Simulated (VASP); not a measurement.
## ZrB2: electric field gradients with LDA

Crystal: ZrB2.

```xyz
3
Lattice="3.1017 0.0000 0.0000 -1.5508 2.6862 0.0000 0.0000 0.0000 3.5200" Properties=species:S:1:pos:R:3 pbc="T T T"
Zr    0.0000    0.0000    0.0000
B     0.0000    1.7908    1.7600
B     1.5508    0.8954    1.7600
```

This cell differs from its parent crystal: equal xx and yy strain of -2 %.

| Property | Result |
| --- | --- |
| Program | VASP 6.6.1 |
| Task | electric field gradients |
| Functional | LDA |
| Potentials or basis | VASP PAW LDA potentials, release 64 (Zr_sv, B) |
| Cutoff | 420 eV |
| k mesh | 13 × 13 × 10 |
| Occupations | fermi-dirac, width 0.03 eV |
| Spin | no spin polarisation |
| Dipole correction | no |
| Further INCAR settings | ALGO = Normal; EDIFF = 1e-08; NBANDS = 16 |

* Pressure: 3.8 GPa
* Band gap on the k mesh: zero (bands 9 and 10 overlap by 1.05 eV)
* Largest electric field gradient by atom: Zr +46.9; B +2.8 V/Å²

Stress tensor (GPa, compression positive):
```
 5.98  0.00  0.00
 0.00  5.98  0.00
 0.00  0.00 -0.67
```

Levels at points of the mesh, in eV from the Fermi level:
```csv
k point,band 5,band 6,band 7,band 8,band 9,band 10,band 11,band 12,band 13,band 14
"(0.00, 0.00, 0.00)",-12.86,-2.81,-2.65,-2.65,-2.47,3.54,3.54,4.17,4.17,5.42
"(0.00, 0.00, 0.50)",-10.67,-7.11,-0.95,-0.95,0.45,0.45,0.74,0.74,1.53,5.29
```

Electric field gradients, principal values (V/Å²):
```tsv
atom	least	middle	greatest (by size)
1 Zr	-23.430	-23.430	46.860
2 B	-1.416	-1.416	2.831
3 B	-1.416	-1.416	2.831
```

It took 34 s on 1 thread of Intel Xeon 8481C, with other jobs on the host, peak memory 0.16 GiB.

Caveat: the cell differs from its parent crystal (equal xx and yy strain of -2 %); the stress differs along the axes, from -1 to 6 GPa; without QUAD_EFG the Cq values of the log hold for a quadrupole moment of 1 mb, not for the nuclei.
